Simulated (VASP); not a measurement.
Input of a VASP 6.6.1 run:

The input INCAR:

```
SYSTEM = SiO2
PREC = Accurate
ENCUT = 600
EDIFF = 1E-6
ISMEAR = -1
SIGMA = 0.05
LREAL = .FALSE.
LASPH = .TRUE.
NELM = 120
ALGO = Normal
ISIF = 2
LWAVE = .FALSE.
LCHARG = .FALSE.
GGA = PS
NBANDS = 44
GGA_COMPAT = .FALSE.
```

The input KPOINTS:

```
Automatic mesh
0
G
  4 6 6
  0 0 0
```

POSCAR

```
SiO2
1.0
    8.3285087155      0.0000000000      0.0000000000
    0.0000000000      4.4159386880      2.5027751810
    0.0000000000     -4.4159386880      2.5027751810
Si O
4 8
Direct
    0.0626458477      0.6601217586      0.3308341761
    0.5626458477      0.3308341761      0.6601217586
    0.4373541523      0.6601217586      0.3308341761
    0.9373541523      0.3308341761      0.6601217586
    0.9580956210      0.9685575031      0.5358901438
    0.5000000000      0.3977332353      0.3977332353
    0.0419043790      0.5358901438      0.9685575031
    0.7500000000      0.4222596166      0.7374617596
    0.4580956210      0.5358901438      0.9685575031
    0.2500000000      0.7374617596      0.4222596166
    0.5419043790      0.9685575031      0.5358901438
    0.0000000000      0.3977332353      0.3977332353
```

Potentials or basis: VASP PAW PBE potentials, release 64 (Si, O).

Launch:

```bash
$ cat potpaw_PBE.64/Si/POTCAR potpaw_PBE.64/O/POTCAR > POTCAR
$ mpirun -np 1 vasp_std > vasp.out
```

What does it give for the largest force?

0.020 eV/Å.

What does it give for the band gap on the k mesh?

5.70 eV.

Estimate the pressure.

0.3 GPa.

Forces in eV/Å, atoms in the order of the input:
```
Si   0.005 -0.001  0.003
Si   0.005  0.001  0.003
Si  -0.005 -0.001  0.003
Si  -0.005  0.001  0.003
O   -0.012 -0.011  0.001
O    0.000  0.000 -0.020
O    0.012  0.011  0.001
O    0.000  0.004  0.012
O   -0.012  0.011  0.001
O    0.000 -0.004  0.012
O    0.012 -0.011  0.001
O    0.000  0.000 -0.020
```

Caveat: the PAW data sets were made with another functional, which shifts forces and pressure a little. A k mesh can miss the band edges.

Timing: the PBEsol single point behind this (12 atoms in its input) took 16 min of wall time on one MPI rank of virtual AMD Turin. The host was shared with other jobs.
